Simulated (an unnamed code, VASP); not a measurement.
**One calculation of B2O, two programs**

The input INCAR:

```
ALGO = Fast ; EDIFF = 1E-6
ENCUT = 520 ; GGA = PE
ISIF = 2 ; ISMEAR = 0
IVDW = 12 ; LASPH = T
LCHARG = F ; LREAL = F
LWAVE = F ; NBANDS = 21
NELM = 100 ; PREC = Accurate
SIGMA = 0.15
```

The input KPOINTS:

```
k-points
0
Gamma
  21 21 6
```

File POSCAR:

```
B2O
1.0
    2.4782741341      0.0000000000      0.0000000000
   -1.2391370670      2.1462483576      0.0000000000
    0.0000000000      0.0000000000     10.2104894323
B O
4 2
Direct
    0.0000000000      0.0000000000      0.4099026039
    0.0000000000      0.0000000000      0.5900973961
    0.6666666667      0.3333333333      0.0293462865
    0.3333333333      0.6666666667      0.9706537135
    0.6666666667      0.3333333333      0.3525784977
    0.3333333333      0.6666666667      0.6474215023
```

Input for the unnamed code:

```yaml
crystal:
  lattice:
    - [2.4782741341, 0.0, 0.0]
    - [-1.239137067, 2.1462483576, 0.0]
    - [0.0, 0.0, 10.2104894323]
  atoms:
    - { symbol: B, position: [0.0, 0.0, 0.4099026039] }
    - { symbol: B, position: [0.0, 0.0, 0.5900973961] }
    - { symbol: B, position: [0.6666666667, 0.3333333333, 0.0293462865] }
    - { symbol: B, position: [0.3333333333, 0.6666666667, 0.9706537135] }
    - { symbol: O, position: [0.6666666667, 0.3333333333, 0.3525784977] }
    - { symbol: O, position: [0.3333333333, 0.6666666667, 0.6474215023] }
basis:
  ecutwfc: 520.0
kpoints:
  mp_grid: { grid: [21, 21, 6] }
hamiltonian:
  xc: pbe
  dispersion: d3bj
scf:
  occupations: { method: gaussian, width: 0.15 }
output:
  forces: true
  stress: true
  eigenvalues: true
  write_density: true
  write_potential: true
  elf: true
  volumetric_format: npy
```

Alike in both runs: task single point; functional PBE; dispersion D3(BJ); k mesh 21 × 21 × 6; occupations gaussian, width 0.15 eV; no spin polarisation.

|  | VASP | unnamed code |
| --- | --- | --- |
| version | VASP 6.6.1 | unnamed code |
| potentials or method | VASP PAW PBE potentials, release 64 (B, O) | scalar-relativistic, plane waves, PAW |
| plane-wave cutoff (eV) | 520 | 520 |
| valence electrons in the cell | 24 | 24 |

The unnamed code gave:

```
gap on the k mesh at the Fermi level (eV)                     : none
pressure (GPa)                                                : 5.7
traceless stress, the component that is largest in VASP (GPa) : -12.47
rms of the force components (eV/Å)                            : 0.375
```

What did VASP give for the same quantities?

gap on the k mesh at the Fermi level (eV): none; pressure (GPa): 6.0; traceless stress, the component that is largest in VASP (GPa): -12.99; rms of the force components (eV/Å): 0.378.

Atom by atom the forces differ by 0.006 eV/Å (rms over components). A gap of «none» marks a metal or a gap that the smearing closes.

Run times:

|  | unnamed code | VASP |
| --- | --- | --- |
| wall time | 12 s | not given |
| run on | 2 threads | 1 core |
| processor | Arm Neoverse V1 | virtual AMD Turin |
| launch command | `dft run input.yaml --threads 2 --pin off --max-ram 4096MiB --backend cpu --events-out ev --progress --plain --runs-dir out` | `mpirun -np 1 vasp_std > vasp.out` |

Each run was timed once on a shared host, so it is rough. A run may also have computed things that aren't shown. The unnamed code was a development build. These times show the scale of the cost.
